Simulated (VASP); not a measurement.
Wanted: the native input for a VASP 6.6.1 run.

* Task: single point
* Functional: r2SCAN
* Potentials or basis: VASP PAW PBE potentials, release 64 (La, N, Al)
* Cutoff: 520 eV
* k mesh: 8 × 8 × 8
* Occupations: fermi-dirac, width 0.02 eV
* Spin: no spin polarisation
* Dipole correction: no
* Further INCAR settings: ALGO = Normal; EDIFF = 1e-07; NBANDS = 25

Crystal: LaAl2N3.

```xyz
6
Lattice="-1.7083 1.7083 6.3673 1.7083 -1.7083 6.3673 1.7083 1.7083 -6.3673" Properties=species:S:1:pos:R:3 pbc="T T T"
La    0.0000    0.0000    0.0000
N     0.0000    0.0000   10.3946
N     0.0000    0.0000    2.3400
N     0.0000    0.0000    6.3673
Al    0.0000    0.0000    4.1718
Al    0.0000    0.0000    8.5628
```

These files were run (other wordings do the same):

POSCAR

```
LaAl2N3
1.0
   -1.7083312052      1.7083312052      6.3673013763
    1.7083312052     -1.7083312052      6.3673013763
    1.7083312052      1.7083312052     -6.3673013763
La N Al
1 3 2
Direct
    0.0000000000      0.0000000000      0.0000000000
    0.8162460486      0.8162460486      0.0000000000
    0.1837539514      0.1837539514      0.0000000000
    0.5000000000      0.5000000000      0.0000000000
    0.3275977171      0.3275977171      0.0000000000
    0.6724022829      0.6724022829      0.0000000000
```

INCAR.step1

```
ALGO = Normal
EDIFF = 1E-4
ENCUT = 520
GGA = PE
ISMEAR = -1
LASPH = T
LCHARG = F
LREAL = F
LWAVE = T
NBANDS = 25
NELM = 100
PREC = Accurate
SIGMA = 0.02
```

INCAR.step2

```
ALGO = Normal
EDIFF = 1E-7
ENCUT = 520
ISIF = 2
ISMEAR = -1
ISTART = 1
LASPH = T
LCHARG = T
LELF = T
LMIXTAU = T
LREAL = F
LVHAR = T
LWAVE = F
METAGGA = R2SCAN
NBANDS = 25
NELM = 100
PREC = Accurate
SIGMA = 0.02
```

KPOINTS

```
k-points
0
Gamma
  8 8 8
```

Potentials or basis: VASP PAW PBE potentials, release 64 (La, N, Al).

Run with:

```bash
$ cat potpaw_PBE.64/La/POTCAR potpaw_PBE.64/N/POTCAR potpaw_PBE.64/Al/POTCAR > POTCAR
$ cp INCAR.step1 INCAR
$ mpirun -np 1 vasp_std > vasp.out
$ cp INCAR.step2 INCAR
$ mpirun -np 1 vasp_std > vasp.out
```

Results of the run:

* Pressure: 5.0 GPa
* Largest force: 0.286 eV/Å
* Band gap on the k mesh: 0.44 eV (least direct gap 1.52 eV)

Caveat: the cell stands under pressure; semilocal functionals underestimate gaps, and a narrow one can read as zero; the PAW data sets were made with another functional, which shifts forces and pressure a little; spin-orbit coupling is left out, which moves the levels of the heavy elements.

Run time: 22 min on 1 thread of Intel(R) Xeon(R) 6975P-C (Granite Rapids), with other jobs on the host, peak memory 0.52 GiB.
